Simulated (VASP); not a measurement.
# SiC (P6_3mc) in VASP: further runs

The runs below take SiC through G0W0 quasiparticle levels, with PBE.

Program: VASP 6.6.1. These are calculated values, not measurements. Logs are shortened: lines on timing, memory, paths and dates and some standing lists are left out, and cuts for length are marked.

## (1) The cell of the first run

Symmetry: P6_3mc, No. 186, hexagonal system. Conventional cell: a = 3.198 Å, b = 3.198 Å, c = 5.250 Å, α = 90.00°, β = 90.00°, γ = 120.00°. Si (site symmetry 3m) has 4 C at 1.96 to 1.97 Å within 2.6 Å. Within 2.6 Å of C (site symmetry 3m) lie 4 Si at 1.96 to 1.97 Å.

## (2) G0W0 quasiparticle levels, PBE

The input, POSCAR:

```
SiC
1.0
    3.1983704888      0.0000000000      0.0000000000
   -1.5991852444      2.7698700940      0.0000000000
    0.0000000000      0.0000000000      5.2500324147
Si C
2 2
Direct
    0.3333333333      0.6666666667     -0.0005389124
    0.6666666667      0.3333333333      0.4994610876
    0.3333333333      0.6666666667      0.3755389124
    0.6666666667      0.3333333333      0.8755389124
```

The input, INCAR.step1:

```
PREC = Accurate
ENCUT = 500
EDIFF = 1E-8
ISMEAR = 0
SIGMA = 0.01
LREAL = False
LASPH = True
NELM = 100
ALGO = Normal
LWAVE = True
LCHARG = False
GGA = PE
```

The input, INCAR.step2:

```
PREC = Accurate
ENCUT = 500
EDIFF = 1E-8
ISMEAR = 0
SIGMA = 0.01
LREAL = False
LASPH = True
NELM = 1
ALGO = Exact
LWAVE = True
LCHARG = False
GGA = PE
NBANDS = 202
LOPTICS = True
ISTART = 1
```

The input, INCAR.step3:

```
PREC = Accurate
ENCUT = 500
EDIFF = 1E-8
ISMEAR = 0
SIGMA = 0.01
LREAL = False
LASPH = True
ALGO = EVGW0
LWAVE = False
LCHARG = False
GGA = PE
NELMGW = 1
NBANDS = 202
ENCUTGW = 150.0
NOMEGA = 96
PRECFOCK = Fast
ISTART = 1
NBANDSGW = 16
OMEGAMAX = 20
```

The input, KPOINTS:

```
Automatic mesh
0
Gamma
  6 6 4
```

Potentials or basis: VASP PAW PBE potentials, release 64 (Si_GW, C_GW).

Launch:

```
cat potpaw_PBE.64/Si_GW/POTCAR potpaw_PBE.64/C_GW/POTCAR > POTCAR
cp INCAR.step1 INCAR
mpirun -np 1 vasp_std > vasp.out
cp INCAR.step2 INCAR
mpirun -np 1 vasp_std > vasp.out
cp INCAR.step3 INCAR
mpirun -np 1 vasp_std > vasp.out
```

OUTCAR:

```text
PREC = Accurate
   ENCUT = 500
   EDIFF = 1E-8
   ISMEAR = 0
   LREAL = False
   LASPH = True
   GGA = PE
   NELMGW = 1
   ENCUTGW = 150.0
   PRECFOCK = Fast
   ISTART = 1

 ion  position               nearest neighbor table
   1  0.333  0.667  0.999-   4 1.96   4 1.96   4 1.96   3 1.97
   2  0.667  0.333  0.499-   3 1.96   3 1.96   3 1.96   4 1.97
   3  0.333  0.667  0.376-   2 1.96   2 1.96   2 1.96   1 1.97
   4  0.667  0.333  0.876-   1 1.96   1 1.96   1 1.96   2 1.97

  LATTYP: Found a hexagonal cell.
 ALAT       =     3.1983704888
 C/A-ratio  =     1.6414710032

  Lattice vectors:

 A1 = (   3.1983704888,   0.0000000000,   0.0000000000)
 A2 = (  -1.5991852444,   2.7698700940,   0.0000000000)
 A3 = (   0.0000000000,   0.0000000000,   5.2500324147)

Analysis of symmetry for initial positions (statically):
=====================================================================
 Subroutine PRICEL returns:
 Original cell was already a primitive cell.

 Routine SETGRP: Setting up the symmetry group for a
 hexagonal supercell.

 Subroutine GETGRP returns: Found 12 space group operations
 (whereof  6 operations were pure point group operations)
 out of a pool of 24 trial point group operations.

The static configuration has the point symmetry C_3v.
 The point group associated with its full space group is C_6v.

Analysis of symmetry for dynamics (positions and initial velocities):
=====================================================================
 Subroutine PRICEL returns:
 Original cell was already a primitive cell.

 Routine SETGRP: Setting up the symmetry group for a
 hexagonal supercell.

 Subroutine GETGRP returns: Found 12 space group operations
 (whereof  6 operations were pure point group operations)
 out of a pool of 24 trial point group operations.

The dynamic configuration has the point symmetry C_3v.
 The point group associated with its full space group is C_6v.

 Subroutine INISYM returns: Found 12 space group operations
 (whereof  6 operations are pure point group operations),
 and found     1 'primitive' translations

----------------------------------------------------------------------------------------

                                     Primitive cell

  volume of cell :      46.5104

  direct lattice vectors                    reciprocal lattice vectors
     3.198370489  0.000000000  0.000000000     0.312659213  0.180513881  0.000000000
    -1.599185244  2.769870094  0.000000000     0.000000000  0.361027762  0.000000000
     0.000000000  0.000000000  5.250032415     0.000000000  0.000000000  0.190475014

  length of vectors
     3.198370489  3.198370489  5.250032415     0.361027762  0.361027762  0.190475014

  position of ions in fractional coordinates (direct lattice)
     0.333333333  0.666666667  0.999461088
     0.666666667  0.333333333  0.499461088
     0.333333333  0.666666667  0.375538912
     0.666666667  0.333333333  0.875538912

  ion indices of the primitive-cell ions
   primitive index   ion index
                 1           1
                 2           2
                 3           3
                 4           4

----------------------------------------------------------------------------------------

 KPOINTS: Automatic mesh

Automatic generation of k-mesh.
 Grid dimensions read from file:
 generate k-points for:    6    6    4

 Generating k-lattice:

  Cartesian coordinates                     Fractional coordinates (reciprocal lattice)
     0.052109869  0.030085647  0.000000000     0.166666667  0.000000000  0.000000000
     0.000000000  0.060171294  0.000000000     0.000000000  0.166666667  0.000000000
     0.000000000  0.000000000  0.047618754     0.000000000  0.000000000  0.250000000

  Length of vectors
     0.060171294  0.060171294  0.047618754

  Shift w.r.t. Gamma in fractional coordinates (k-lattice)
     0.000000000  0.000000000  0.000000000

 Subroutine IBZKPT returns following result:
 ===========================================

 Found     21 irreducible k-points:

 Following reciprocal coordinates:
            Coordinates               Weight
  0.000000  0.000000  0.000000      1.000000
  0.166667 -0.000000  0.000000      6.000000
  0.333333  0.000000  0.000000      6.000000
  0.500000 -0.000000  0.000000      3.000000
  0.166667  0.166667  0.000000      6.000000
  0.333333  0.166667  0.000000     12.000000
[... 13 lines left out ...]
  0.333333  0.166667  0.500000     12.000000
  0.333333  0.333333  0.500000      2.000000
   k-points           NKPTS =     21   k-points in BZ     NKDIM =    144   number of bands    NBANDS=    202
   number of dos      NEDOS =    301   number of ions     NIONS =      4
   total plane-waves  NPLWV =  23040
   dimension x,y,z NGX =    24 NGY =   24 NGZ =   40
   dimension x,y,z NGXF=    48 NGYF=   48 NGZF=   80
   ions per type =               2   2
   NGX,Y,Z   is equivalent  to a cutoff of  12.47, 12.47, 12.67 a.u.
   NGXF,Y,Z  is equivalent  to a cutoff of  24.95, 24.95, 25.33 a.u.
 SYSTEM =  unknown system
   PREC   = accura    normal or accurate (medium, high low for compatibility)
   ISTART =      1    job   : 0-new  1-cont  2-samecut
   ICHARG =      0    charge: 1-file 2-atom 10-const
   ISPIN  =      1    spin polarized calculation?
   LNONCOLLINEAR =      F non collinear calculations
   LSORBIT =      F    spin-orbit coupling
   LASPH  =      T    aspherical Exc in radial PAW
   ENCUT  =  500.0 eV  36.75 Ry    6.06 a.u.   5.83  5.83  9.57*2*pi/ulx,y,z
   NELM   =     60;   NELMIN=  2; NELMDL=  0     # of ELM steps
   EDIFF  = 0.1E-07   stopping-criterion for ELM
   LREAL  =      F    real-space projection
   EDIFFG = 0.1E-06   stopping-criterion for IOM
   NSW    =      0    number of steps for IOM
   IBRION =     -1    ionic relax: 0-MD 1-quasi-New 2-CG
   NFREE  =      0    steps in history (QN), initial steepest desc. (CG)
   ISIF   =      0    stress and relaxation
   ISYM   =      3    0-nonsym 1-usesym 2-fastsym
   POTIM  = 0.5000    time-step for ionic-motion
   TEBEG  =    0.0;   TEEND  =   0.0 temperature during run
   PSTRESS=    0.0 pullay stress
   NELECT =      16.0000    total number of electrons
   NUPDOWN=      -1.0000    fix difference up-down
   EMIN   =  10.00;   EMAX   =-10.00  energy-range for DOS
   EFERMI =   0.00;   METHOD = LEGACY
   ISMEAR =     0;   SIGMA  =   0.01  broadening in eV -4-tet -1-fermi 0-gaus
   EFERMI_NEDOS =   21; number of points for ismear=-14 and -15
   IALGO  =     38    algorithm
   IMIX   =      4    mixing-type and parameters
     AMIX     =   0.40;   BMIX     =  1.00
     AMIX_MAG =   1.60;   BMIX_MAG =  1.00
  volume/ion in A,a.u.               =      11.63        78.47
  Fermi-wavevector in a.u.,A,eV,Ry     =   1.147092  2.167689 17.902807  1.315819
  Thomas-Fermi vector in A             =   2.283773
   LORBIT       =      0    0 simple, 1 ext, 2 COOP (PROOUT), +10 PAW based schemes
   GGA     = PE    functional components
   LHFCALC =     T    Hartree Fock is set to
   PRECFOCK=fast      Normal, Fast or Accurate (Low or Medium for compatibility)
   ENCUT4O =  -1.0   cutoff for four orbital integrals eV
   NKREDX  =     1    reduce k-point grid by
   NKREDY  =     1    reduce k-point grid by
   NKREDZ  =     1    reduce k-point grid by
   AEXX    =    1.0000 exact exchange contribution
   HFSCREEN=    0.0000 screening length (either q_TF or 0.3 A-1)
   HFSCREENC=   0.0000 screening length for correlation (either q_TF or 0.3 A-1)
   ENCUTFOCK=  -1.0 apply spherical cutoff to Coloumb kernel
   IVDW    =     0    specifies the selected vdW correction
   LEPSILON=     F    determine dielectric tensor
   LRPA    =     F    only Hartree local field effects (RPA)
   LRPAFORCE           =     F    calculate RPA forces
   ENCUTGW             = 150.0    cutoff for response function in eV
   ENCUTGWSOFT         = 120.0    soft cutoff for Coulomb kernel in GW response function in eV
   ENCUTLF             =  -1.0    cutoff for local field effects
   NELMGW              =     1    number of iterations in solving QP/BSE equation
   NELMHF              =     1    number of iterations in the inner HF iteration
   NKREDLFX            =     1    NKREDLFY  =   1   NKREDLFZ  =   1
 non-spin polarized calculation
 Gauss-broadening in eV      SIGMA  =   0.01
  energy-cutoff  :      500.00
  volume of cell :       46.51
 maximum number of plane-waves:      1192
 NGX is ok and might be reduce to    24
   NGX = 11   NGY = 11   NGZ = 19
 maximum number of plane-waves:       214
 NGX is ok and might be reduce to    14

 QP shifts <psi_nk| G(iteration)W_0 |psi_nk>: iteration 1
 for sc-GW calculations column KS-energies equals QP-energies in previous step
 and V_xc(KS)=  KS-energies - (<T + V_ion + V_H > + <T+V_H+V_ion>^1  + <V_x>^1)

 k-point   1 :       0.0000    0.0000    0.0000
  band No.  KS-energies  QP-energies   sigma(KS)   V_xc(KS)     V^pw_x(r,r')   Z            occupation Imag(sigma)

      1      -7.9836      -8.8979     -13.8105     -12.4721     -21.1406       0.6831       2.0000       1.1695
      2      -4.8377      -5.7147     -14.6819     -13.4765     -21.1749       0.7275       2.0000       0.8301
      3      -1.3725      -2.2074     -12.8860     -11.7311     -17.3290       0.7229       2.0000       0.2983
      4       5.4239       4.7671     -14.8280     -13.9789     -16.8649       0.7736       2.0000       0.0323
      5       5.4239       4.7671     -14.8280     -13.9789     -16.8649       0.7736       2.0000       0.0323
      6       6.5836       6.0443     -15.1333     -14.4420     -16.7558       0.7802       2.0000       0.0263
[... 8 lines left out ...]
     15      14.8383      15.3831     -10.7859     -11.4944      -5.2783       0.7690       0.0000      -0.0967
     16      17.1039      17.6554     -12.1856     -12.9375      -5.5784       0.7335       0.0000      -0.2242

 k-point   2 :       0.1667   -0.0000    0.0000
  band No.  KS-energies  QP-energies   sigma(KS)   V_xc(KS)     V^pw_x(r,r')   Z            occupation Imag(sigma)

      1      -7.5484      -8.4663     -13.8630     -12.5434     -21.0615       0.6956       2.0000       1.1285
      2      -4.4702      -5.3307     -14.7755     -13.5895     -21.1673       0.7256       2.0000       0.7767
      3      -1.0028      -1.8329     -12.9885     -11.8439     -17.2812       0.7253       2.0000       0.2641
      4       3.3771       2.6188     -14.0108     -13.0117     -16.5671       0.7590       2.0000       0.0504
      5       4.8047       4.1046     -14.5251     -13.6164     -16.7119       0.7704       2.0000       0.0361
      6       5.0805       4.4321     -14.8670     -14.0242     -16.9856       0.7693       2.0000       0.0357
[... 8 lines left out ...]
     15      15.7202      16.1094     -10.1239     -10.6200      -4.8320       0.7844       0.0000      -0.1046
     16      15.8423      16.3767     -10.9560     -11.6579      -5.1330       0.7613       0.0000      -0.1347
[... 348 lines left out ...]
      5       2.9264       2.1362     -13.6161     -12.5704     -16.2687       0.7557       2.0000       0.0562
      6       2.9264       2.1362     -13.6161     -12.5704     -16.2687       0.7557       2.0000       0.0562
[... 8 lines left out ...]
     15      17.2712      17.8533     -11.7039     -12.4851      -5.3408       0.7452       0.0000      -0.2008
     16      17.2712      17.8533     -11.7039     -12.4851      -5.3408       0.7452       0.0000      -0.2008

 k-point  21 :       0.3333    0.3333    0.5000
  band No.  KS-energies  QP-energies   sigma(KS)   V_xc(KS)     V^pw_x(r,r')   Z            occupation Imag(sigma)

      1      -3.7262      -4.5544     -15.1279     -13.9828     -21.3646       0.7233       2.0000       0.6810
      2      -3.7262      -4.5544     -15.1279     -13.9828     -21.3646       0.7233       2.0000       0.6810
      3      -0.7227      -1.5355     -13.3158     -12.1891     -17.5156       0.7214       2.0000       0.2352
      4      -0.7227      -1.5355     -13.3158     -12.1891     -17.5156       0.7214       2.0000       0.2352
      5       1.6068       0.7698     -13.0381     -11.9099     -16.1283       0.7419       2.0000       0.0863
      6       1.6068       0.7698     -13.0381     -11.9099     -16.1283       0.7419       2.0000       0.0863
[... 8 lines left out ...]
     15      17.7772      18.1469     -10.1729     -10.6481      -4.4680       0.7781       0.0000      -0.1782
     16      17.7772      18.1469     -10.1729     -10.6481      -4.4680       0.7781       0.0000      -0.1782
```

Run time: 11 min. Hardware: 1 thread of Intel Xeon 6975P-C (Granite Rapids), shared host; peak memory 1 GiB.

Results:

| Quantity | Value |
| --- | --- |
| Quasiparticle gap | 3.18 eV |
| Least direct quasiparticle gap | 4.64 eV |
| Band gap of the starting levels on the mesh | 2.48 eV |
| Least direct gap of the starting levels on the mesh | 3.74 eV |

Caveat: the k points lie up to 0.38 Å⁻¹ apart; bands, screening cutoff and mesh are small and nothing is extrapolated, so the quasiparticle values aren't converged.

(Part 1 of 2 ends here.)
